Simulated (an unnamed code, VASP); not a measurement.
**One calculation of Ga, two programs**

File INCAR:

```
ALGO = Normal
EDIFF = 1E-8
ENCUT = 520
ISIF = 2
ISMEAR = -1
LASPH = True
LCHARG = False
LEFG = True
LREAL = False
LWAVE = False
NBANDS = 12
NELM = 100
PREC = Accurate
SIGMA = 0.05
```

KPOINTS

```
k-points
0
Gamma
  14 14 16
```

The input POSCAR:

```
Ga
1.0
   -1.4403300000      1.3957500000      2.2290000000
    1.3957500000     -1.4403300000      2.2290000000
    1.4122500000      1.4122500000     -2.2570800000
Ga
1
Direct
    0.0000000000      0.0000000000      0.0000000000
```

Input for the unnamed code:

```yaml
crystal:
  lattice:
    - [-1.44033, 1.39575, 2.229]
    - [1.39575, -1.44033, 2.229]
    - [1.41225, 1.41225, -2.25708]
  atoms:
    - { symbol: Ga, position: [0.0, 0.0, 0.0] }
kpoints:
  mp_grid: { grid: [14, 14, 16] }
scf:
  occupations: { method: fermi_dirac, width: 0.05 }
hamiltonian:
  xc: lda
  pseudopotentials: { kind: paw }
output:
  forces: true
  stress: true
  eigenvalues: true
  efg: { contact_densities: true }
  write_density: true
  write_potential: true
  elf: true
  volumetric_format: npy
```

Change from the starting cell: equal xy, yz and zx shear strains of -2 %, PAW files.

Alike in both runs: task electric field gradients; functional LDA; k mesh 14 × 14 × 16; occupations fermi-dirac, width 0.05 eV; no spin polarisation.

```csv
,VASP,unnamed code
version,VASP 6.6.1,unnamed code
potentials or method,"VASP PAW LDA potentials, release 64 (Ga_d)","PAW with the unnamed code's default frozen-core files, scalar-relativistic"
plane-wave cutoff (eV),520,420
valence electrons in the cell,13,13
```

The unnamed code gave:

- pressure (GPa): -1.6
- traceless stress, the component that is largest in VASP (GPa): -0.23
- size of Vzz on the site where it differs most (V/Å²): 21.9

Q: What did VASP give for the same quantities?

A: Pressure (GPa): -1.5; traceless stress, the component that is largest in VASP (GPa): -0.25; size of Vzz on the site where it differs most (V/Å²): 21.3.

LDA's correlation is that of Perdew and Zunger in VASP and of Perdew and Wang (1992) in the unnamed code.

Time and hardware:

- unnamed code: 6.5 s of wall time on 1 thread of an Intel Xeon 6975P-C (Granite Rapids), started by `dft run input.yaml --threads 1 --pin off --max-ram 3072MiB --backend cpu --events-out ev --progress --plain --runs-dir out`.

Each run was timed once on a shared host, so it is rough. A time includes anything else that the run computed. The unnamed code was a development build. These times show the scale of the cost.
